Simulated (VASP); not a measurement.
# KPrI4 (P2/m) in VASP: single point with PBE

Aim: the single point of KPrI4 with PBE.

All numbers are computed with VASP 6.6.1; they aren't measurements. Logs are shortened: lines on timing, memory, paths and dates and some standing lists are left out, and cuts for length are marked.

## Step 1: The cell of the first run

The structure is monoclinic, space group P2/m (No. 10). The conventional cell has a = 7.441 Å, b = 4.713 Å, c = 8.362 Å, α = 90.00°, β = 92.04°, γ = 90.00°. K (site symmetry 2/m) has 6 I at 3.47 to 3.71 Å and 2 K at 4.71 Å within 4.8 Å. Within 4.1 Å of Pr (site symmetry 2/m) lie 6 I at 3.10 to 3.19 Å. Within 4.1 Å of I (site symmetry m) lie 1 Pr at 3.10 Å and 2 K at 3.47 Å. Within 4.5 Å of I (site symmetry m) lie 2 Pr at 3.19 Å and 1 K at 3.71 Å and 6 I at 4.20 to 4.45 Å.

The cell was generated, and may not be a known phase.

## Step 2: Single point, PBE

INCAR reads:

```
PREC = Accurate
ENCUT = 500
EDIFF = 1E-6
ISMEAR = 0
SIGMA = 0.15
LREAL = F
LASPH = T
NELM = 200
ALGO = Normal
ISIF = 2
LWAVE = F
LCHARG = T
GGA = PE
LELF = T
LVHAR = T
NBANDS = 33
GGA_COMPAT = F
LMAXMIX = 6
```

KPOINTS reads:

```
Automatic mesh
0
Gamma
  2 3 2
```

POSCAR reads:

```
KPrI4
1.0
    7.4401107149      0.0000000000      0.1412868814
    0.0000000000      4.7133119534      0.0000000000
    0.1394556008      0.0000000000      8.3609560645
K Pr I
1 1 4
Direct
    0.0000000000      0.0000000000      0.0000000000
    0.5000000000      0.5000000000      0.5000000000
    0.2879289648      0.5000000000      0.8253844931
    0.7120710352      0.5000000000      0.1746155069
    0.7492563955      0.0000000000      0.6239054319
    0.2507436045      0.0000000000      0.3760945681
```

Potentials or basis: VASP PAW PBE potentials, release 64 (K_sv, Pr_3, I), 4f in core.

Command:

```sh
$ cat potpaw_PBE.64/K_sv/POTCAR potpaw_PBE.64/Pr_3/POTCAR potpaw_PBE.64/I/POTCAR > POTCAR
$ mpirun -np 1 vasp_std > vasp.out
```

OUTCAR:

```text
PREC = Accurate
   ENCUT = 500
   EDIFF = 1E-6
   ISMEAR = 0
   LREAL = F
   LASPH = T
   NELM = 200
   ISIF = 2
   GGA = PE

 ion  position               nearest neighbor table
   1  0.000  0.000  0.000-   3 3.47   4 3.47   3 3.47   4 3.47
   2  0.500  0.500  0.500-   3 3.10   4 3.10   5 3.19   6 3.19   5 3.19   6 3.19
   3  0.288  0.500  0.825-   2 3.10   1 3.47   1 3.47
   4  0.712  0.500  0.175-   2 3.10   1 3.47   1 3.47
   5  0.749  0.000  0.624-   2 3.19   2 3.19
   6  0.251  0.000  0.376-   2 3.19   2 3.19

  LATTYP: Found a simple monoclinic cell.
 ALAT       =     7.4414521051
 B/A-ratio  =     0.6333860498
 C/A-ratio  =     1.1237214031
 COS(beta)  =    -0.0356578847

  Lattice vectors:

 A1 = (   7.4401107149,   0.0000000000,   0.1412868814)
 A2 = (   0.0000000000,  -4.7133119534,   0.0000000000)
 A3 = (  -0.1394556008,   0.0000000000,  -8.3609560645)

Analysis of symmetry for initial positions (statically):
=====================================================================
 Subroutine PRICEL returns:
 Original cell was already a primitive cell.

 Routine SETGRP: Setting up the symmetry group for a
 simple monoclinic supercell.

 Subroutine GETGRP returns: Found  4 space group operations
 (whereof  4 operations were pure point group operations)
 out of a pool of  4 trial point group operations.

The static configuration has the point symmetry C_2h.

Analysis of symmetry for dynamics (positions and initial velocities):
=====================================================================
 Subroutine PRICEL returns:
 Original cell was already a primitive cell.

 Routine SETGRP: Setting up the symmetry group for a
 simple monoclinic supercell.

 Subroutine GETGRP returns: Found  4 space group operations
 (whereof  4 operations were pure point group operations)
 out of a pool of  4 trial point group operations.

The dynamic configuration has the point symmetry C_2h.

 Subroutine INISYM returns: Found  4 space group operations
 (whereof  4 operations are pure point group operations),
 and found     1 'primitive' translations

----------------------------------------------------------------------------------------

                                     Primitive cell

  volume of cell :     293.1055

[... 78 lines left out ...]
   NELM   =    200;   NELMIN=  2; NELMDL= -5     # of ELM steps
   EDIFF  = 0.1E-05   stopping-criterion for ELM
   LREAL  =      F    real-space projection
   EDIFFG = 0.1E-04   stopping-criterion for IOM
   NSW    =      0    number of steps for IOM
   IBRION =     -1    ionic relax: 0-MD 1-quasi-New 2-CG
   NFREE  =      0    steps in history (QN), initial steepest desc. (CG)
   ISIF   =      2    stress and relaxation
   ISYM   =      2    0-nonsym 1-usesym 2-fastsym
   POTIM  = 0.5000    time-step for ionic-motion
   TEBEG  =    0.0;   TEEND  =   0.0 temperature during run
   PSTRESS=    0.0 pullay stress
   NELECT =      48.0000    total number of electrons
   NUPDOWN=      -1.0000    fix difference up-down
   EMIN   =  10.00;   EMAX   =-10.00  energy-range for DOS
   EFERMI =   0.00;   METHOD = LEGACY
   ISMEAR =     0;   SIGMA  =   0.15  broadening in eV -4-tet -1-fermi 0-gaus
   EFERMI_NEDOS =   21; number of points for ismear=-14 and -15
   IALGO  =     38    algorithm
   IMIX   =      4    mixing-type and parameters
     AMIX     =   0.40;   BMIX     =  1.00
     AMIX_MAG =   1.60;   BMIX_MAG =  1.00
  volume/ion in A,a.u.               =      48.85       329.66
  Fermi-wavevector in a.u.,A,eV,Ry     =   0.895668  1.692568 10.914892  0.802222
  Thomas-Fermi vector in A             =   2.018030
   LORBIT       =      0    0 simple, 1 ext, 2 COOP (PROOUT), +10 PAW based schemes
   GGA     = PE    functional components
   LHFCALC =     F    Hartree Fock is set to
   AEXX    =    0.0000 exact exchange contribution
   IVDW    =     0    specifies the selected vdW correction
   LEPSILON=     F    determine dielectric tensor
   LRPA    =     F    only Hartree local field effects (RPA)
 non-spin polarized calculation
 Gauss-broadening in eV      SIGMA  =   0.15
  energy-cutoff  :      500.00
  volume of cell :      293.11
 maximum number of plane-waves:      7466
   NGX = 27   NGY = 17   NGZ = 31

 number of electron      47.9999994 magnetization

 Free energy of the ion-electron system (eV)
  ---------------------------------------------------
  ext. energy  EPLUGINS =         0.00000000
  ---------------------------------------------------
  free energy    TOTEN  =       -20.41197335 eV

  energy without entropy =      -20.41197335  energy(sigma->0) =      -20.41197335

 E-fermi :   1.0029     XC(G=0):  -7.1898

 val. band max:        0.2529561422   @ k =   0.5000   0.0000   0.5000
 cond. band min:       2.6361126687   @ k =   0.0000   0.0000   0.0000
 fundamental gap:      2.3831565264
 Fermi energy:         1.0028641620

 k-point     1 :       0.0000    0.0000    0.0000
  band No.  band energies     occupation
      1     -35.7640      2.00000
      2     -28.6802      2.00000
      3     -17.7568      2.00000
      4     -17.6608      2.00000
      5     -17.6546      2.00000
      6     -12.2066      2.00000
[... 277 lines left out ...]
     32       6.4610      0.00000
     33       6.6820      0.00000

------------------------ aborting loop because EDIFF is reached ----------------------------------------

  FORCE on cell =-STRESS in cart. coord.  units (eV):
  Direction    XX          YY          ZZ          XY          YZ          ZX
  --------------------------------------------------------------------------------------
  -------------------------------------------------------------------------------------
  Total        0.5978723      0.9159339      0.4056275      0.0000000      0.0000000      0.1130962
  in kB        3.2680981      5.0066910      2.2172468      0.0000000      0.0000000      0.6182082
  external PRESSURE =       3.4973453 kB  Pullay stress =       0.0000000 kB

 VOLUME and BASIS-vectors are now :
 -----------------------------------------------------------------------------
  energy-cutoff  :      500.00
  volume of cell :      293.11
      direct lattice vectors                 reciprocal lattice vectors
     7.440110715  0.000000000  0.141286881     0.134449187  0.000000000 -0.002242530
     0.000000000  4.713311953  0.000000000     0.000000000  0.212165036  0.000000000
     0.139455601  0.000000000  8.360956064    -0.002271978  0.000000000  0.119641442

 POSITION                                       TOTAL-FORCE (eV/Angst)
 -----------------------------------------------------------------------------------
      0.00000      0.00000      0.00000         0.000000     -0.000000     -0.000000
      3.78978      2.35666      4.25112         0.000000     -0.000000     -0.000000
      2.25733      2.35666      6.94168        -0.013912     -0.000000     -0.028385
      5.32224      2.35666      1.56056         0.013912     -0.000000      0.028385
      5.66156      0.00000      5.32231        -0.025065     -0.000000      0.023508
      1.91801      0.00000      3.17994         0.025065      0.000000     -0.023508
 -----------------------------------------------------------------------------------
    total drift:                                0.000000      0.000000      0.000000

  FREE ENERGIE OF THE ION-ELECTRON SYSTEM (eV)
  ---------------------------------------------------
  free  energy   TOTEN  =       -20.4119733473 eV

  energy  without entropy=      -20.4119733473  energy(sigma->0) =      -20.41197335
```

OSZICAR:

```text
N       E                     dE             d eps       ncg     rms          rms(c)
DAV:   1     0.339197431815E+03    0.33920E+03   -0.18444E+04   528   0.116E+03
DAV:   2     0.828098219053E+01   -0.33092E+03   -0.31908E+03   680   0.252E+02
DAV:   3    -0.194988963138E+02   -0.27780E+02   -0.27631E+02   792   0.682E+01
DAV:   4    -0.206920126054E+02   -0.11931E+01   -0.11899E+01   872   0.140E+01
DAV:   5    -0.207203771075E+02   -0.28365E-01   -0.28357E-01   766   0.170E+00    0.636E+00
DAV:   6    -0.204411322413E+02    0.27924E+00   -0.40591E-01   645   0.288E+00    0.400E+00
DAV:   7    -0.204021514093E+02    0.38981E-01   -0.54814E-01   668   0.309E+00    0.115E+00
DAV:   8    -0.204090238708E+02   -0.68725E-02   -0.68887E-02   708   0.111E+00    0.652E-01
DAV:   9    -0.204108517411E+02   -0.18279E-02   -0.49872E-03   743   0.311E-01    0.278E-01
DAV:  10    -0.204116468743E+02   -0.79513E-03   -0.15361E-03   620   0.182E-01    0.589E-02
DAV:  11    -0.204118771380E+02   -0.23026E-03   -0.22117E-04   695   0.721E-02    0.387E-02
DAV:  12    -0.204119449904E+02   -0.67852E-04   -0.88973E-05   636   0.376E-02    0.156E-02
DAV:  13    -0.204119725662E+02   -0.27576E-04   -0.45435E-05   595   0.311E-02    0.657E-03
DAV:  14    -0.204119733473E+02   -0.78109E-06   -0.16638E-06   551   0.593E-03
   1 F= -.20411973E+02 E0= -.20411973E+02  d E =-.169500E-12
```

Run time: 56 s. Hardware: 1 thread of Intel Xeon 6975P-C (Granite Rapids), shared host; peak memory 0.38 GiB.

Results:

```yaml
Free_energy: -20.4120 eV
Pressure: 0.3 GPa
Largest_force: 0.034 eV/Å
Band_gap_on_the_k_mesh: 2.38 eV (least direct gap 2.40 eV)
```

Forces on the atoms (eV/Å):
```
K    0.000  0.000  0.000
Pr   0.000  0.000  0.000
I   -0.014  0.000 -0.028
I    0.014  0.000  0.028
I   -0.025  0.000  0.024
I    0.025  0.000 -0.024
```

Caveat: the k points lie up to 0.44 Å⁻¹ apart; spin-orbit coupling is left out, which moves the levels of the heavy elements; the 4f electrons are frozen in the core, so they carry no moment and show no levels.
